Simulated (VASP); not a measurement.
Set up this calculation in VASP 6.6.1, as the native input.

* Task: single point
* Functional: r2SCAN
* Potentials or basis: VASP PAW PBE potentials, release 64 (Cs_sv)
* Cutoff: 520 eV
* k mesh: 7 × 7 × 7
* Occupations: fermi-dirac, width 0.6 eV
* Spin: no spin polarisation
* Dipole correction: no
* Further INCAR settings: ALGO = Normal; EDIFF = 1e-06; NBANDS = 10

Cs:

```xyz
1
Lattice="-3.1349 3.1349 3.1349 3.1349 -3.1349 3.1349 3.1349 3.1349 -3.1349" Properties=species:S:1:pos:R:3 pbc="T T T"
Cs    0.0000    0.0000    0.0000
```

The input as run:

POSCAR

```
Cs
1.0
   -3.1348857123      3.1348857123      3.1348857123
    3.1348857123     -3.1348857123      3.1348857123
    3.1348857123      3.1348857123     -3.1348857123
Cs
1
Direct
    0.0000000000      0.0000000000      0.0000000000
```

INCAR.step1

```
PREC = Accurate ; ENCUT = 520
ISMEAR = -1 ; SIGMA = 0.6
LREAL = False ; LASPH = True
NELM = 60 ; NBANDS = 10
GGA = PE ; ALGO = Normal
EDIFF = 1E-4 ; LWAVE = True
LCHARG = False
```

INCAR.step2

```
PREC = Accurate ; ENCUT = 520
EDIFF = 1E-6 ; ISMEAR = -1
SIGMA = 0.6 ; LREAL = False
LASPH = True ; NELM = 60
ALGO = Normal ; ISIF = 2
LWAVE = False ; LCHARG = True
METAGGA = R2SCAN ; LMIXTAU = True
LELF = True ; LVHAR = True
NBANDS = 10 ; ISTART = 1
```

KPOINTS

```
Automatic mesh
0
Gamma
  7 7 7
```

Potentials or basis: VASP PAW PBE potentials, release 64 (Cs_sv).

Command:

```console
$ cat potpaw_PBE.64/Cs_sv/POTCAR > POTCAR
$ cp INCAR.step1 INCAR
$ mpirun -np 1 vasp_std > vasp.out
$ cp INCAR.step2 INCAR
$ mpirun -np 1 vasp_std > vasp.out
```

Results of the run:

- Pressure: 0.1 GPa
- Band gap on the k mesh: zero (an odd number of electrons rules out a gap without spin polarisation)

Caveat: so wide a smearing shifts energies and pressures; the PAW data sets were made with another functional, which shifts forces and pressure a little; spin-orbit coupling is left out, which moves the levels of the heavy elements.

Run time: 68 s on 1 thread of AMD EPYC 9R45 96-Core Processor (Zen 5) (shared host), peak memory 0.23 GiB.
